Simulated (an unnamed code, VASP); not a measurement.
# EuO in VASP and in the unnamed code

The input INCAR:

```
PREC = Accurate ; ENCUT = 600
EDIFF = 1E-6 ; ISMEAR = 0
SIGMA = 0.05 ; LREAL = False
LASPH = True ; NELM = 200
ALGO = Normal ; ISIF = 2
LWAVE = False ; LCHARG = False
ISPIN = 2 ; MAGMOM = 7.24 0
LORBIT = 11 ; LMAXMIX = 6
GGA = PE ; NBANDS = 22
GGA_COMPAT = False
```

Contents of KPOINTS:

```
regular mesh
0
Gamma
  12 12 12
```

Contents of POSCAR:

```
EuO
1.0
    0.0000000000      2.5133134335      2.5133134335
    2.5133134335      0.0000000000      2.5133134335
    2.5133134335      2.5133134335      0.0000000000
Eu O
1 1
Direct
    0.0000000000      0.0000000000      0.0000000000
    0.5000000000      0.5000000000      0.5000000000
```

Input for the unnamed code:

```yaml
crystal:
  lattice:
    - [0.0, 2.5133134335, 2.5133134335]
    - [2.5133134335, 0.0, 2.5133134335]
    - [2.5133134335, 2.5133134335, 0.0]
  atoms:
    - { symbol: Eu, position: [0.0, 0.0, 0.0], spin: 7.24 }
    - { symbol: O, position: [0.5, 0.5, 0.5] }
basis:
  ecutwfc: 420
  ecutrho_ratio: 4
kpoints:
  mp_grid: { grid: [12, 12, 12] }
hamiltonian:
  xc: pbe
scf:
  occupations: { method: gaussian, width: 0.05 }
output:
  forces: true
  stress: true
  eigenvalues: true
  populations: true
magnetization:
  spin_polarized: true
```

Alike in both runs: task single point; functional PBE; k mesh 12 × 12 × 12; occupations gaussian, width 0.05 eV; collinear spin.

```csv
,VASP,unnamed code
version,VASP 6.6.1,unnamed code
potentials or method,"VASP PAW PBE potentials, release 64 (Eu, O)","scalar-relativistic, plane waves, PAW"
plane-wave cutoff (eV),600,420
valence electrons in the cell,23,23
```

The unnamed code gave:

- gap on the k mesh at the Fermi level (eV): none
- pressure (GPa): 2.2
- net moment per atom (μB): 3.48
- size of the moment on the site where the two differ most (μB): 0.08

Q: What did VASP give for the same quantities?

A: gap on the k mesh at the Fermi level (eV): none; pressure (GPa): 1.9; net moment per atom (μB): 3.47; size of the moment on the site where the two differ most (μB): 0.10.

Site moments also hang on the region over which each program counts them. A gap of «none» marks a metal or a gap that the smearing closes. The unnamed code's warnings: given moment on shells.

Neither program's run includes spin-orbit coupling.

Run times:

- unnamed code: 42 s of wall time on 2 threads of an Intel Xeon at 2.5 GHz (Skylake/Cascade Lake), started by `dft run input.yaml --threads 2 --pin off --max-ram 5120MiB --backend cpu --events-out ev --progress --plain --runs-dir out`.

Each run was timed once on a host shared with other jobs, which can slow it. A time includes anything else that the run computed. The unnamed code was a development build.
